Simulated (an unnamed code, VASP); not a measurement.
**Ir in VASP and in the unnamed code**

```xyz
2
Lattice="3.3746 0.0000 0.0000 -1.6873 2.9225 0.0000 0.0000 0.0000 5.6471" Properties=species:S:1:pos:R:3 pbc="T T T"
Ir    0.0000    1.9483    1.4118
Ir    1.6873    0.9742    4.2353
```

Alike in both runs: task relaxation of cell and atoms; functional PBEsol; k mesh 6 × 6 × 4; occupations gaussian, width 0.1 eV; no spin polarisation.

```csv
,VASP,unnamed code
version,VASP 6.6.1,unnamed code
potentials or method,"VASP PAW PBE potentials, release 64 (Ir), cutoff 600 eV","scalar-relativistic, plane waves, PAW"
valence electrons in the cell,18,34
```

VASP gave:

```
gap on the k mesh at the Fermi level, each at its own relaxed structure (eV) : none
relaxed volume (Å³/atom)                                                     : 14.15
relaxed length of the cell vector where the two differ most in proportion (Å)              : 2.734
```

Estimate the unnamed code's values.

gap on the k mesh at the Fermi level, each at its own relaxed structure (eV): none; relaxed volume (Å³/atom): 14.11; relaxed length of the cell vector where the two differ most in proportion (Å): 2.731.

VASP's potentials were made for PBE, not for PBEsol. A gap of «none» marks a metal or a gap that the smearing closes. VASP's potentials hold 18 valence electrons a cell and the unnamed code's 34, so a difference there can come from the potentials and not from the codes.

Neither program's run includes spin-orbit coupling. Noted on VASP's run: the volume moved by over 15 %.

Cost of the runs:

- unnamed code: 6.8 s of wall time on 1 thread of an Intel Xeon 6975P-C (Granite Rapids), started by `dft run input.yaml --threads 1 --pin off --max-ram 2560MiB --backend cpu --events-out ev --progress --plain --runs-dir out`.

Each run was timed once on a host shared with other jobs, which can slow it. The unnamed code's time covers its whole relaxation, of 10 steps. The unnamed code was a development build.
